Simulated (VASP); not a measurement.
A run of VASP 6.6.1:

Contents of INCAR:

```
  PREC = Accurate
  ENCUT = 600
  EDIFF = 1E-7
  ISMEAR = 0
  SIGMA = 0.2
  LREAL = F
  LASPH = T
  NELM = 120
  ALGO = Normal
  ISIF = 3
  LWAVE = F
  LCHARG = F
  GGA = PE
  IBRION = 2
  NSW = 36
  EDIFFG = -0.08
  GGA_COMPAT = F
  NELMIN = 4
```

File KPOINTS:

```
regular mesh
0
Gamma
  6 6 3
```

POSCAR

```
Be2SeO2
1.0
    3.2016268400      0.0000000000      0.0000000000
   -1.6008134200      2.7726901700      0.0000000000
    0.0000000000      0.0000000000      6.6619117000
Be Se O
2 1 2
Direct
    0.6666666700      0.3333333300      0.8495720600
    0.6666666700      0.3333333300      0.1504279400
    0.0000000000      0.0000000000      0.5000000000
    0.6666666700      0.3333333300      0.6305531300
    0.6666666700      0.3333333300      0.3694468700
```

Potentials or basis: VASP PAW PBE potentials, release 64 (Be, Se, O).

The run is started by

```console
$ cat potpaw_PBE.64/Be/POTCAR potpaw_PBE.64/Se/POTCAR potpaw_PBE.64/O/POTCAR > POTCAR
$ mpirun -np 1 vasp_std > vasp.out
```

Hardware: 1 thread of Intel(R) Xeon(R) Processor (Emerald Rapids) (shared host).

Q: Estimate the wall time of this run.

A: Run time: 3.9 min on 1 thread of Intel(R) Xeon(R) Processor (Emerald Rapids) (shared host), peak memory 0.22 GiB. Counts: scf iterations 164, k points 14, ion steps 15.
